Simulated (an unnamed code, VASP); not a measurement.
**Si4C5 in VASP and in the unnamed code**

```
C Si
1.0
     3.09201    0.00000    0.00000
    -1.54601    2.67776    0.00000
     0.00000    0.00000   25.23371
C Si
5 4
Direct
  0.33333 0.66667 0.15852
  0.66667 0.33333 0.25905
  0.33333 0.66667 0.36079
  0.66667 0.33333 0.46236
  0.66667 0.33333 0.62867
  0.66667 0.33333 0.18348
  0.33333 0.66667 0.28401
  0.66667 0.33333 0.38429
  0.33333 0.66667 0.48482
```

Alike in both runs: task single point; functional PBE; k mesh 9 × 9 × 1; occupations gaussian, width 0.05 eV; collinear spin.

|  | VASP | unnamed code |
| --- | --- | --- |
| version | VASP 6.6.1 | unnamed code |
| potentials or method | VASP PAW PBE potentials, release 64 (C, Si) | scalar-relativistic, plane waves, PAW |
| plane-wave cutoff (eV) | 520 | 420 |
| valence electrons in the cell | 36 | 36 |

```csv
,VASP,unnamed code,unnamed code less VASP
gap on the k mesh at the Fermi level (eV),none,none,-
rms of the force components (eV/Å),0.785,0.802,+0.0175
net moment per atom (μB),0.13,0.14,+0.004
size of the moment on the site where the two differ most (μB),0.49,0.91,+0.414
```

Site moments also hang on the region over which each program counts them. A gap of «none» marks a metal or a gap that the smearing closes.

Run times:

|  | VASP | unnamed code |
| --- | --- | --- |
| wall time | not given | 23 s |
| run on | 1 core | 1 thread |
| processor | Intel Xeon Platinum 8259CL (Skylake/Cascade Lake) | Intel Xeon Platinum 8488C (Sapphire Rapids) |
| launch command | `mpirun -np 1 vasp_std > vasp.out` | `dft run input.yaml --threads 1 --pin off --max-ram 3072MiB --backend cpu --events-out ev --progress --plain --runs-dir out` |

Each time is that of a single run on a shared host, so it is rough. A time includes anything else that the run computed. The unnamed code was a development build.
